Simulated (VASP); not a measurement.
A run of VASP 6.6.1 is set up as follows.

Contents of INCAR:

```
PREC = Accurate
ENCUT = 600
EDIFF = 1E-6
ISMEAR = 0
SIGMA = 0.1
LREAL = False
LASPH = True
NELM = 120
ALGO = Normal
ISIF = 2
LWAVE = False
LCHARG = True
GGA = PE
LELF = True
LVHAR = True
NBANDS = 24
GGA_COMPAT = False
```

Contents of KPOINTS:

```
regular mesh
0
Gamma
  6 6 4
```

POSCAR

```
HfC5
1.0
    3.3534479353      0.0000000000      0.0000000000
    0.0000000000      3.3534479353      0.0000000000
    0.0000000000      0.0000000000      6.8213418011
Hf C
1 5
Direct
    0.5000000000      0.5000000000      0.0000000000
    0.3009857694      0.0000000000      0.5000000000
    0.6990142306      0.0000000000      0.5000000000
    0.0000000000      0.6990142306      0.5000000000
    0.0000000000      0.3009857694      0.5000000000
    0.0000000000      0.0000000000      0.0000000000
```

Potentials or basis: VASP PAW PBE potentials, release 64 (Hf_pv, C).

The run is started by

```sh
$ cat potpaw_PBE.64/Hf_pv/POTCAR potpaw_PBE.64/C/POTCAR > POTCAR
$ mpirun -np 1 vasp_std > vasp.out
```

Q: Estimate the pressure.

A: 0.0 GPa.

Q: Predict the largest force.

A: 0.630 eV/Å.

Q: Predict the band gap on the k mesh.

A: Zero (bands 15 and 16 overlap by 1.64 eV).

Stress tensor (GPa, compression positive):
```
-0.58  0.00  0.00
 0.00 -0.58  0.00
 0.00  0.00  1.09
```

Caveat: spin-orbit coupling is left out, which moves the levels of the heavy elements.

Timing: the PBE single point behind this (6 atoms in its input) took 66 s of wall time on one MPI rank of Intel Xeon 8481C. The host was shared with other jobs.
